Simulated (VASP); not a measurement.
Input of a VASP 6.6.1 run:

The input INCAR:

```
SYSTEM = Si3Sb2Te
PREC = Accurate ; ENCUT = 500
EDIFF = 1E-6 ; ISMEAR = 0
SIGMA = 0.2 ; LREAL = .False.
LASPH = .True. ; NELM = 120
ALGO = Normal ; ISIF = 2
LWAVE = .False. ; LCHARG = .False.
GGA = PE ; NBANDS = 23
GGA_COMPAT = .False.
```

Contents of KPOINTS:

```
regular mesh
0
Gamma
  5 5 2
  0 0 0
```

POSCAR

```
Si3Sb2Te
1.0
    4.3695239882     -0.0000000030      0.0000000000
   -2.1847619915      3.7841187777      0.0000000000
    0.0000000000      0.0000000000     10.8101045367
Si Sb Te
3 2 1
Direct
    0.3333333333      0.6666666667      0.0000000000
    0.6666666667      0.3333333333      0.0000000000
    0.0000000000      0.0000000000      0.0000000000
    0.0000000000      0.0000000000      0.2428146725
    0.0000000000      0.0000000000      0.7571853275
    0.0000000000      0.0000000000      0.5000000000
```

Potentials or basis: VASP PAW PBE potentials, release 64 (Si, Sb, Te).

Command:

```sh
$ cat potpaw_PBE.64/Si/POTCAR potpaw_PBE.64/Sb/POTCAR potpaw_PBE.64/Te/POTCAR > POTCAR
$ mpirun -np 1 vasp_std > vasp.out
```

Problem. Estimate the pressure.

Solution. 0.2 GPa.

Problem. Predict the band gap on the k mesh.

Solution. Zero (bands 14 and 15 overlap by 0.87 eV).

Forces in eV/Å, atoms in the order of the input:
```
Si   0.000  0.000  0.000
Si   0.000  0.000  0.000
Si   0.000  0.000  0.000
Sb   0.000  0.000 -0.005
Sb   0.000  0.000  0.005
Te   0.000  0.000  0.000
```

Caveat: spin-orbit coupling is left out, which moves the levels of the heavy elements.

Cost: the PBE single point behind this (6 atoms in its input) needed 40 s on one MPI rank of Intel Xeon 8481C. The host was shared with other jobs, which can slow a run.
